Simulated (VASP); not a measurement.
Write the native input for VASP 6.6.1 that does the following.

* Task: single point
* Functional: PBEsol
* Potentials or basis: VASP PAW PBE potentials, release 64 (Ga_d, As)
* Cutoff: 500 eV
* k mesh: 4 × 4 × 4
* Occupations: gaussian, width 0.01 eV
* Spin: no spin polarisation
* Dipole correction: no
* Further INCAR settings: ALGO = Normal; EDIFF = 1e-06; NBANDS = 16

The structure of GaAs lies in POSCAR:

```
GaAs
1.0
   -0.0144416970      2.8158585206      2.8421481572
    2.8158585206     -0.0144416970      2.8421481572
    2.8014168236      2.8014168236      0.0000000000
Ga As
1 1
Direct
   -0.0007236732     -0.0007236732      0.0007236732
    0.2507236732      0.2507236732      0.2492763268
```

The input as run:

INCAR

```
SYSTEM = GaAs
PREC = Accurate
ENCUT = 500
EDIFF = 1E-6
ISMEAR = 0
SIGMA = 0.01
LREAL = .FALSE.
LASPH = .TRUE.
NELM = 120
ALGO = Normal
ISIF = 2
LWAVE = .FALSE.
LCHARG = .TRUE.
GGA = PS
LELF = .TRUE.
LVHAR = .TRUE.
NBANDS = 16
GGA_COMPAT = .FALSE.
```

KPOINTS

```
regular mesh
0
G
  4 4 4
  0 0 0
```

Potentials or basis: VASP PAW PBE potentials, release 64 (Ga_d, As).

Launch:

```sh
$ cat potpaw_PBE.64/Ga_d/POTCAR potpaw_PBE.64/As/POTCAR > POTCAR
$ mpirun -np 1 vasp_std > vasp.out
```

Results of the run:

```yaml
Pressure: 0.8 GPa
Largest_force: 0.006 eV/Å
Band_gap_on_the_k_mesh: 0.40 eV
```

Caveat: the k points lie up to 0.48 Å⁻¹ apart; the PAW data sets were made with another functional, which shifts forces and pressure a little.

Wall time 7.2 s on 1 thread of Intel(R) Xeon(R) 6975P-C (Granite Rapids), on a shared host, peak memory 0.16 GiB.
